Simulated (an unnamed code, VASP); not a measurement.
One calculation of Sc2GaAs3, two programs

Contents of INCAR:

```
ALGO     = Normal         # electronic algorithm
EDIFF    = 1E-7           # SCF threshold, eV
EDIFFG   = -0.04          # ionic threshold
ENCUT    = 500            # plane-wave cutoff, eV
GGA      = PE             # functional
GGA_COMPAT= False        
IBRION   = 2              # ionic algorithm
ISIF     = 3              # what is computed and relaxed
ISMEAR   = 0              # smearing method
LASPH    = True           # aspherical terms in the spheres
LCHARG   = False          # write CHGCAR
LREAL    = False          # projectors in reciprocal space
LWAVE    = False          # write WAVECAR
NELM     = 120            # most SCF steps
NELMIN   = 4            
NSW      = 90             # ionic steps
PREC     = Accurate       # precision mode
SIGMA    = 0.1            # smearing width, eV
```

Contents of KPOINTS:

```
k-points
0
Gamma
  6 6 2
```

POSCAR

```
Sc2GaAs3
1.0
    4.2808967300      0.0000000000      0.0000000000
   -2.1404483700      3.7073653200      0.0000000000
    0.0000000000      0.0000000000      8.7999820600
Sc Ga As
2 1 3
Direct
    0.0000000000      0.0000000000      0.6932615900
    0.0000000000      0.0000000000      0.3067384100
    0.3333333300      0.6666666700      0.0000000000
    0.3333333300      0.6666666700      0.5000000000
    0.6666666700      0.3333333300      0.5000000000
    0.0000000000      0.0000000000      0.0000000000
```

Input for the unnamed code:

```yaml
crystal:
  lattice:
    - [4.28089673, 0.0, 0.0]
    - [-2.14044837, 3.70736532, 0.0]
    - [0.0, 0.0, 8.79998206]
  atoms:
    - { symbol: Sc, position: [0.0, 0.0, 0.69326159] }
    - { symbol: Sc, position: [0.0, 0.0, 0.30673841] }
    - { symbol: Ga, position: [0.33333333, 0.66666667, 0.0] }
    - { symbol: As, position: [0.33333333, 0.66666667, 0.5] }
    - { symbol: As, position: [0.66666667, 0.33333333, 0.5] }
    - { symbol: As, position: [0.0, 0.0, 0.0] }
basis:
  ecutwfc: 420
kpoints:
  mp_grid: { grid: [6, 6, 2] }
hamiltonian:
  xc: pbe
scf:
  occupations: { method: gaussian, width: 0.1 }
  lower_state_search: "off"
output:
  forces: true
  stress: true
  eigenvalues: true
relax:
  adjacent_minimum: "off"
  f_tol: 0.04
  max_steps: 70
  cell: { stress_tol: 0.4 }
```

Alike in both runs: task relaxation of cell and atoms; functional PBE; k mesh 6 × 6 × 2; occupations gaussian, width 0.1 eV; no spin polarisation.

```csv
,VASP,unnamed code
version,VASP 6.6.1,unnamed code
potentials or method,"VASP PAW PBE potentials, release 64 (Sc_sv, Ga_d, As)","scalar-relativistic, plane waves, PAW"
plane-wave cutoff (eV),500,420
valence electrons in the cell,50,80
```

The unnamed code gave:

| Item | Value |
| --- | --- |
| gap on the k mesh at the Fermi level, each at its own relaxed structure (eV) | none |
| relaxed volume (Å³/atom) | 23.75 |
| relaxed length of the cell vector where the two differ most in proportion (Å) | 8.092 |

What did VASP give for the same quantities?

gap on the k mesh at the Fermi level, each at its own relaxed structure (eV): none; relaxed volume (Å³/atom): 23.87; relaxed length of the cell vector where the two differ most in proportion (Å): 8.121.

A gap of «none» marks a metal or a gap that the smearing closes. VASP's potentials hold 50 valence electrons a cell and the unnamed code's 80, so a difference there can come from the potentials and not from the codes.

Time and hardware:

|  | unnamed code | VASP |
| --- | --- | --- |
| wall time | 136 s | not given |
| run on | 1 thread | 1 core |
| processor | Intel Xeon at 2.5 GHz (Skylake/Cascade Lake) | Intel Xeon 6975P-C (Granite Rapids) |
| launch command | `dft run input.yaml --threads 1 --pin off --max-ram 2560MiB --backend cpu --events-out ev --progress --plain --runs-dir out` | `mpirun -np 1 vasp_std > vasp.out` |

Each run was timed once on a host shared with other jobs, which can slow it. The unnamed code's time covers its whole relaxation, of 7 steps. The unnamed code was a development build.
